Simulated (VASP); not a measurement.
Write the native input for VASP 6.6.1 that does the following.

```
Task                   : electric field gradients
Functional             : LDA
Potentials or basis    : VASP PAW LDA potentials, release 64 (Ta_pv, N)
Cutoff                 : 520 eV
k mesh                 : 10 × 10 × 10
Occupations            : fermi-dirac, width 0.15 eV
Spin                   : no spin polarisation
Dipole correction      : no
Further INCAR settings : ALGO = Normal; EDIFF = 1e-08; NBANDS = 44
```

The structure of Ta4N5 lies in POSCAR:

```
Ta4N5
1.0
   -3.3918793130      3.3918793130      2.1152421016
    3.3918793130     -3.3918793130      2.1152421016
    3.3918793130      3.3918793130     -2.1152421016
Ta N
4 5
Direct
    0.7846847702      0.6049050536      0.3895898238
    0.3950949464      0.7846847702      0.1797797166
    0.6049050536      0.2153152298      0.8202202834
    0.2153152298      0.3950949464      0.6104101762
    0.5000000000      0.5000000000      0.0000000000
    0.9079668579      0.3063401452      0.2143070032
    0.6936598548      0.9079668579      0.6016267127
    0.3063401452      0.0920331421      0.3983732873
    0.0920331421      0.6936598548      0.7856929968
```

These files were run (other wordings do the same):

INCAR

```
SYSTEM = Ta4N5
PREC     = Accurate       ! precision mode
ENCUT    = 520            ! plane-wave cutoff, eV
EDIFF    = 1E-8           ! SCF threshold, eV
ISMEAR   = -1             ! smearing method
SIGMA    = 0.15           ! smearing width, eV
LREAL    = .FALSE.        ! projectors in reciprocal space
LASPH    = .TRUE.         ! aspherical terms in the spheres
NELM     = 80             ! most SCF steps
ALGO     = Normal         ! electronic algorithm
ISIF     = 2              ! what is computed and relaxed
LWAVE    = .FALSE.        ! write WAVECAR
LCHARG   = .FALSE.        ! write CHGCAR
LEFG     = .TRUE.       
NBANDS   = 44             ! bands
```

KPOINTS

```
regular mesh
0
G
  10 10 10
  0 0 0
```

Potentials or basis: VASP PAW LDA potentials, release 64 (Ta_pv, N).

Launch:

```sh
$ cat potpaw_LDA.64/Ta_pv/POTCAR potpaw_LDA.64/N/POTCAR > POTCAR
$ mpirun -np 1 vasp_std > vasp.out
```

Results of the run:

```
Pressure                                : 1.8 GPa
Largest force                           : 0.041 eV/Å
Band gap on the k mesh                  : zero (an odd number of electrons rules out a gap without spin polarisation)
Largest electric field gradient by atom : Ta +19.6; N +2.5, +4.2 (each value once) V/Å²
```

Caveat: without QUAD_EFG the Cq values of the log hold for a quadrupole moment of 1 mb, not for the nuclei; spin-orbit coupling is left out, which moves the levels of the heavy elements; an odd number of electrons without spin polarisation forces a metal; a magnetic or distorted state may lie lower.

Wall time 24 min on 1 thread of Intel Xeon 8481C (shared host), peak memory 0.53 GiB.
